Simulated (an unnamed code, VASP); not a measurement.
# Two plane-wave programs on Ru

INCAR

```
ALGO = Normal ; DIPOL = 0.5 0.5 0.638
EDIFF = 1E-6 ; ENCUT = 400
GGA = PE ; GGA_COMPAT = F
IDIPOL = 3 ; ISIF = 2
ISMEAR = 1 ; LASPH = T
LCHARG = F ; LDIPOL = T
LREAL = F ; LWAVE = F
NBANDS = 96 ; NELM = 120
NELMDL = -8 ; PREC = Accurate
SIGMA = 0.1
```

Contents of KPOINTS:

```
k-points
0
Gamma
  9 9 1
```

Contents of POSCAR:

```
Ru
1.0
   -0.0000000292      5.5699374420      0.0000000000
   -4.8237073077     -2.7849687463      0.0000000000
    0.0000000000      0.0000000000     24.5759641797
Ru
12
Direct
    0.6666666667      0.6666666667      0.5619691853
    0.6735830022      0.1618962410      0.5492621577
    0.1549799054      0.6597503311      0.5492621577
    0.1714370923      0.1783534279      0.5492621577
    0.8357490812      0.4929371229      0.6406378273
    0.8403962104      0.0094786250      0.6406378273
    0.3238547083      0.4975842521      0.6406378273
    0.3333333333      0.0000000000      0.6386547219
    0.6666666667      0.6666666667      0.7216617387
    0.6577904951      0.1601338649      0.7221207618
    0.1690100365      0.6755428383      0.7221207618
    0.1731994684      0.1643232968      0.7221207618
```

Input for the unnamed code:

```yaml
crystal:
  lattice:
    - [-2.92e-08, 5.569937442, 0.0]
    - [-4.8237073077, -2.7849687463, 0.0]
    - [0.0, 0.0, 24.5759641797]
  atoms:
    - { symbol: Ru, position: [0.6666666667, 0.6666666667, 0.5619691853] }
    - { symbol: Ru, position: [0.6735830022, 0.161896241, 0.5492621577] }
    - { symbol: Ru, position: [0.1549799054, 0.6597503311, 0.5492621577] }
    - { symbol: Ru, position: [0.1714370923, 0.1783534279, 0.5492621577] }
    - { symbol: Ru, position: [0.8357490812, 0.4929371229, 0.6406378273] }
    - { symbol: Ru, position: [0.8403962104, 0.009478625, 0.6406378273] }
    - { symbol: Ru, position: [0.3238547083, 0.4975842521, 0.6406378273] }
    - { symbol: Ru, position: [0.3333333333, 0.0, 0.6386547219] }
    - { symbol: Ru, position: [0.6666666667, 0.6666666667, 0.7216617387] }
    - { symbol: Ru, position: [0.6577904951, 0.1601338649, 0.7221207618] }
    - { symbol: Ru, position: [0.1690100365, 0.6755428383, 0.7221207618] }
    - { symbol: Ru, position: [0.1731994684, 0.1643232968, 0.7221207618] }
basis:
  ecutwfc: 420
kpoints:
  mp_grid: { grid: [9, 9, 1] }
hamiltonian:
  xc: pbe
scf:
  occupations: { method: methfessel_paxton, width: 0.1 }
  n_extra_bands: 10
  max_iter: 160
output:
  forces: true
  eigenvalues: true
  write_density: true
  write_potential: true
  elf: true
  volumetric_format: npy
efield:
  axis: 3
  dipole_correction: true
```

Alike in both runs: task single point; functional PBE; k mesh 9 × 9 × 1; occupations methfessel-paxton of order 1, width 0.1 eV; no spin polarisation.

|  | VASP | unnamed code |
| --- | --- | --- |
| version | VASP 6.6.1 | unnamed code |
| potentials or method | VASP PAW PBE potentials, release 64 (Ru_pv) | scalar-relativistic, plane waves, PAW |
| plane-wave cutoff (eV) | 400 | 420 |
| valence electrons in the cell | 168 | 192 |

The unnamed code gave:

| Property | Result |
| --- | --- |
| gap on the k mesh at the Fermi level (eV) | none |
| rms of the force components (eV/Å) | 0.647 |

Question: Which values does VASP return?

Answer: gap on the k mesh at the Fermi level (eV): none; rms of the force components (eV/Å): 0.650.

Atom by atom the forces differ by 0.007 eV/Å (rms over components). A gap of «none» marks a metal or a gap that the smearing closes. VASP's potentials hold 168 valence electrons a cell and the unnamed code's 192, so a difference there can come from the potentials and not from the codes. The unnamed code's warnings: xc potential rough in thin density.

Run times:

- unnamed code: 7 s of wall time on 12 threads of an Intel Xeon 6975P-C (Granite Rapids), started by `dft run input.yaml --threads 12 --pin off --max-ram 30720MiB --backend cpu --events-out ev --progress --plain --runs-dir out`.

Each run was timed once on a host shared with other jobs, which can slow it. A time includes anything else that the run computed. The unnamed code was a development build.
